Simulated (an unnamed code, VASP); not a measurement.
# Al9H in VASP and in the unnamed code

INCAR

```
SYSTEM = Al9H
PREC = Accurate
ENCUT = 520
EDIFF = 1E-6
ISMEAR = 0
SIGMA = 0.1
LREAL = Auto
LASPH = .TRUE.
NELM = 80
ALGO = Normal
ISIF = 2
LWAVE = .FALSE.
LCHARG = .TRUE.
LDIPOL = .TRUE.
IDIPOL = 3
DIPOL = 0.5 0.5 0.297
GGA = PE
LELF = .TRUE.
LVHAR = .TRUE.
LVACPOTAV = .TRUE.
NBANDS = 44
```

Contents of KPOINTS:

```
regular mesh
0
G
  5 3 1
  0 0 0
```

Contents of POSCAR:

```
Al9H
1.0
    5.7086446660      0.0000000000      0.0000000000
   -1.4271611665      9.7033329366      0.0000000000
    0.0000000000      0.0000000000     22.7902708839
Al H
18 2
Direct
    0.2662242802      0.0648971207      0.1755134908
    0.7662242802      0.0648971207      0.1755134908
    0.3354843969      0.3419375876      0.2192156219
    0.8354843969      0.3419375876      0.2192156219
    0.1493364202      0.5973456810      0.2279560482
    0.6493364202      0.5973456810      0.2279560482
    0.4631884436      0.8527537744      0.2366964744
    0.9631884436      0.8527537744      0.2366964744
    0.0319869115      0.1277383811      0.2808269846
    0.5319869115      0.1277383811      0.2808269846
    0.0997952748      0.4042696946      0.3301089530
    0.5997952748      0.4042696946      0.3301089530
    0.4144272444      0.6597110304      0.3369829646
    0.9144272444      0.6597110304      0.3369829646
    0.2263180843      0.9111292163      0.3449343063
    0.7263180843      0.9111292163      0.3449343063
    0.2962616061      0.1814597108      0.3857027821
    0.7962616061      0.1814597108      0.3857027821
    0.6062804321      0.2895852829      0.4335302083
    0.6062804321      0.5597804756      0.4335302083
```

Input for the unnamed code:

```yaml
crystal:
  lattice:
    - [5.708644666, 0.0, 0.0]
    - [-1.4271611665, 9.7033329366, 0.0]
    - [0.0, 0.0, 22.7902708839]
  atoms:
    - { symbol: Al, position: [0.2662242802, 0.0648971207, 0.1755134908] }
    - { symbol: Al, position: [0.7662242802, 0.0648971207, 0.1755134908] }
    - { symbol: Al, position: [0.3354843969, 0.3419375876, 0.2192156219] }
    - { symbol: Al, position: [0.8354843969, 0.3419375876, 0.2192156219] }
    - { symbol: Al, position: [0.1493364202, 0.597345681, 0.2279560482] }
    - { symbol: Al, position: [0.6493364202, 0.597345681, 0.2279560482] }
    - { symbol: Al, position: [0.4631884436, 0.8527537744, 0.2366964744] }
    - { symbol: Al, position: [0.9631884436, 0.8527537744, 0.2366964744] }
    - { symbol: Al, position: [0.0319869115, 0.1277383811, 0.2808269846] }
    - { symbol: Al, position: [0.5319869115, 0.1277383811, 0.2808269846] }
    - { symbol: Al, position: [0.0997952748, 0.4042696946, 0.330108953] }
    - { symbol: Al, position: [0.5997952748, 0.4042696946, 0.330108953] }
    - { symbol: Al, position: [0.4144272444, 0.6597110304, 0.3369829646] }
    - { symbol: Al, position: [0.9144272444, 0.6597110304, 0.3369829646] }
    - { symbol: Al, position: [0.2263180843, 0.9111292163, 0.3449343063] }
    - { symbol: Al, position: [0.7263180843, 0.9111292163, 0.3449343063] }
    - { symbol: Al, position: [0.2962616061, 0.1814597108, 0.3857027821] }
    - { symbol: Al, position: [0.7962616061, 0.1814597108, 0.3857027821] }
    - { symbol: H, position: [0.6062804321, 0.2895852829, 0.4335302083] }
    - { symbol: H, position: [0.6062804321, 0.5597804756, 0.4335302083] }
basis:
  ecutwfc: 420
kpoints:
  mp_grid: { grid: [5, 3, 1] }
hamiltonian:
  xc: pbe
scf:
  occupations: { method: gaussian, width: 0.1 }
output:
  forces: true
  eigenvalues: true
efield:
  axis: 3
  dipole_correction: true
  ramp_width: 0.04
```

Alike in both runs: task single point; functional PBE; k mesh 5 × 3 × 1; occupations gaussian, width 0.1 eV; no spin polarisation.

|  | VASP | unnamed code |
| --- | --- | --- |
| version | VASP 6.6.1 | unnamed code |
| potentials or method | VASP PAW PBE potentials, release 64 (Al, H) | scalar-relativistic, plane waves, PAW |
| plane-wave cutoff (eV) | 520 | 420 |
| valence electrons in the cell | 56 | 56 |

|  | VASP | unnamed code | unnamed code less VASP |
| --- | --- | --- | --- |
| gap on the k mesh at the Fermi level (eV) | none | none | - |
| rms of the force components (eV/Å) | 0.280 | 0.280 | 0.0000 |
| work function, face that differs most (eV) | 4.24 | 4.24 | -0.002 |

Atom by atom the forces differ by 0.001 eV/Å (rms over components). A gap of «none» marks a metal or a gap that the smearing closes.

How long it took:

- unnamed code: 13 s of wall time on 1 thread of an AMD EPYC 9R45 (Zen 5), started by `dft run input.yaml --threads 1 --pin off --max-ram 3072MiB --backend cpu --events-out ev --progress --plain --runs-dir out`.

Each time is that of a single run on a host shared with other jobs, which can slow it. A run may also have computed things that aren't shown. The unnamed code was a development build.
